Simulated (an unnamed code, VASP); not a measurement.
**One calculation of BaTiO3, two programs**

```
Ba Ti O
1.0
     3.99404    0.00000    0.00000
     0.00000    3.99404    0.06990
     0.00000    0.06990    3.99404
Ba Ti O
1 1 3
Direct
  0.50000 0.50000 0.50000
  0.00000 0.00000 0.00000
  0.50000 0.00000 0.00000
  0.00000 0.50000 0.00000
  0.00000 0.00000 0.50000
```

Change from the starting cell: strain +0.0350 x Voigt [0, 0, 0, 1, 0, 0], atoms carried along.

Alike in both runs: task single point; functional r2SCAN; k mesh 8 × 8 × 8; occupations gaussian, width 0.05 eV; no spin polarisation.

|  | VASP | unnamed code |
| --- | --- | --- |
| version | VASP 6.6.1 | unnamed code |
| potentials or method | VASP PAW PBE potentials, release 64 (Ba_sv, Ti_sv, O) | scalar-relativistic, plane waves, PAW |
| plane-wave cutoff (eV) | 520 | 500 |
| valence electrons in the cell | 40 | 40 |

```tsv
	VASP	unnamed code	unnamed code less VASP
gap on the k mesh at the Fermi level (eV)	2.06	2.08	+0.021
least direct gap on the mesh (eV)	2.12	2.10	-0.017
pressure (GPa)	2.1	0.1	-2.01
traceless stress, the component that is largest in VASP (GPa)	-4.80	-4.66	+0.137
```

VASP's potentials were made for PBE, not for r2SCAN.

Neither program's run includes spin-orbit coupling.

Time and hardware:

|  | VASP | unnamed code |
| --- | --- | --- |
| wall time | not given | 28 s |
| run on | 1 core | 1 thread |
| processor | Intel Xeon 6975P-C (Granite Rapids) | AMD EPYC (Zen 3) |
| launch command | `mpirun -np 1 vasp_std > vasp.out` | `dft run input.yaml --threads 1 --pin off --max-ram 2560MiB --backend cpu --events-out ev --progress --plain --runs-dir out` |

Each time is that of a single run on a host shared with other jobs, which can slow it. A time includes anything else that the run computed. The unnamed code was a development build. These times show the scale of the cost.
